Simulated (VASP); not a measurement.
Input of a VASP 6.6.1 run:

File INCAR:

```
SYSTEM = SiN
  ALGO = Normal
  EDIFF = 1E-6
  ENCUT = 600
  GGA = PE
  GGA_COMPAT = .FALSE.
  ISIF = 2
  ISMEAR = 0
  LASPH = .TRUE.
  LCHARG = .FALSE.
  LREAL = .FALSE.
  LWAVE = .FALSE.
  NBANDS = 12
  NELM = 120
  PREC = Accurate
  SIGMA = 0.2
```

KPOINTS

```
k-points
0
G
  7 7 7
  0 0 0
```

File POSCAR:

```
SiN
1.0
    1.4465778821      0.8351821297      3.3928456097
   -1.4465778821      0.8351821297      3.3928456097
    0.0000000000     -1.6703642593      3.3928456097
Si N
1 1
Direct
    0.4040545639      0.4040545639      0.4040545639
    0.0070614161      0.0070614161      0.0070614161
```

Potentials or basis: VASP PAW PBE potentials, release 64 (Si, N).

The run is started by

```sh
$ cat potpaw_PBE.64/Si/POTCAR potpaw_PBE.64/N/POTCAR > POTCAR
$ mpirun -np 1 vasp_std > vasp.out
```

Task: Estimate the pressure.

Result: 0.1 GPa.

Task: Estimate the largest force.

Result: 0.045 eV/Å.

Forces in eV/Å, atoms in the order of the input:
```
Si   0.000  0.000 -0.045
N    0.000  0.000  0.045
```

Caveat: the k points lie up to 0.37 Å⁻¹ apart.

Run time: the PBE single point behind this (2 atoms in its input) took 30 s of wall time on one MPI rank of AMD EPYC 7R13. The host was shared, so the time is rough.
